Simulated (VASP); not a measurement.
The system is Sr.

```
Sr
1.0
     0.00000    3.03360    3.03360
     3.03360    0.00000    3.03360
     3.03360    3.03360    0.00000
Sr
1
Direct
  0.00000 0.00000 0.00000
```

- Program: VASP 6.6.1
- Task: relaxation of cell and atoms
- Functional: LDA
- Potentials or basis: VASP PAW LDA potentials, release 64 (Sr_sv)
- Cutoff: 500 eV
- k mesh: 10 × 10 × 10
- Occupations: gaussian, width 0.01 eV
- Spin: no spin polarisation

At the start: pressure -1.6 GPa; volume 55.83 Å³/atom.

Where does the relaxation end?

Over 4 steps the energy falls by 40.0 meV/atom and the volume is 48.35 Å³/atom (-13.4 %); space group Fm-3m (No. 225, to 0.1 Å) before and after.

Step by step:
| step | energy change (eV) | largest force (eV/Å) | pressure (GPa) | volume (Å³) |
| --- | --- | --- | --- | --- |
| 1 | 0.0000 | 0.0000 | -1.58 | 55.83 |
| 2 | -0.0323 | 0.0000 | -0.76 | 51.50 |
| 3 | -0.0398 | 0.0000 | -0.12 | 48.82 |
| 4 | -0.0400 | 0.0000 | 0.01 | 48.35 |

Final structure:
```
Sr
1.0
     0.00000    2.89159    2.89159
     2.89159    0.00000    2.89159
     2.89159    2.89159    0.00000
Sr
1
Direct
  0.00000 0.00000 0.00000
```

The LDA cell relaxation behind this took 48 s of wall time on one MPI rank of Intel Xeon 8481C. Command: `mpirun -np 1 vasp_std > vasp.out`. The host was shared with other jobs, which can slow a run.
